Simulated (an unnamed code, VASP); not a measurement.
Two plane-wave programs on Sn4CO5

```
O Sn C
1.0
     3.83637    0.00000    0.00000
     0.00000    6.11394    0.00000
     0.00000    0.00000   23.57166
O Sn C
5 4 1
Direct
  0.00000 0.39373 0.16970
  0.50000 0.59060 0.23306
  0.00000 0.78914 0.29611
  0.50000 0.99148 0.35728
  0.00000 0.49148 0.48879
  0.50000 0.24626 0.20052
  0.00000 0.73807 0.20223
  0.50000 0.64848 0.32986
  0.00000 0.11897 0.32659
  0.00000 0.49148 0.53758
```

Alike in both runs: task single point; functional PBE; dispersion D3(BJ); k mesh 7 × 5 × 1; occupations gaussian, width 0.1 eV; no spin polarisation.

```csv
,VASP,unnamed code
version,VASP 6.6.1,unnamed code
potentials or method,"VASP PAW PBE potentials, release 64 (O_h, Sn_d, C_h)","scalar-relativistic, plane waves, PAW"
plane-wave cutoff (eV),1000,420
valence electrons in the cell,90,90
```

```tsv
	VASP	unnamed code	unnamed code less VASP
gap on the k mesh at the Fermi level (eV)	0.89	0.91	+0.015
least direct gap on the mesh (eV)	0.94	0.96	+0.017
rms of the force components (eV/Å)	0.502	0.506	+0.0044
```

Cost of the runs:

- unnamed code: 21 s of wall time on 2 threads of an Intel Xeon Platinum 8488C (Sapphire Rapids), started by `dft run input.yaml --threads 2 --pin off --max-ram 6144MiB --backend cpu --events-out ev --progress --plain --runs-dir out`.

Each time is that of a single run on a shared host, so it is rough. A run may also have computed things that aren't shown. The unnamed code was a development build.
